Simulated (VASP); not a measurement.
Input of a VASP 6.6.1 run:

INCAR

```
PREC = Accurate ; ENCUT = 580
EDIFF = 1E-6 ; ISMEAR = 0
SIGMA = 0.01 ; LREAL = F
LASPH = T ; NELM = 100
ALGO = Fast ; ISIF = 3
LWAVE = F ; LCHARG = F
MAGMOM = 0 0 0 ; LORBIT = 11
LSORBIT = T ; GGA_COMPAT = F
LMAXMIX = 6 ; GGA = 91
IVDW = 12 ; VDW_S6 = 1.0
VDW_S8 = 1.9598 ; VDW_A1 = 0.6319
VDW_A2 = 4.5718 ; IBRION = 2
NSW = 40 ; EDIFFG = -0.005
```

KPOINTS

```
Automatic mesh
0
Gamma
  7 7 7
```

POSCAR

```
Ac
3.7047
    0.000000000000      0.707104614517      0.707104614517
    0.707104614517      0.000000000000      0.707104614517
    0.707104614517      0.707104614517      0.000000000000
Ac
1
Direct
    0.0000000000      0.0000000000      0.0000000000
```

Potentials or basis: VASP PAW PBE potentials, release 64 (Ac).

Run with:

```bash
$ cat potpaw_PBE.64/Ac/POTCAR > POTCAR
$ mpirun -np 1 vasp_ncl > vasp.out
```

Task: What does it give for the net moment?

Result: 0.00 μB per cell.

Task: What does it give for the dispersion energy per atom?

Result: -0.242 eV.

Task: What does it give for the space group after relaxing (to 0.1 Å)?

Result: Fm-3m (No. 225).

Final structure:
```
Ac
1.0
     0.00000    2.77097    2.77097
     2.77097    0.00000    2.77097
     2.77097    2.77097    0.00000
Ac
1
Direct
  0.00000 0.00000 0.00000
```

 Zero-point motion and thermal expansion aren't in these numbers.

Cost: the PW91+D3(BJ) cell relaxation with spin-orbit coupling behind this took 6 min on one MPI rank of Intel Xeon Platinum 8488C (Sapphire Rapids). The host was shared with other jobs.
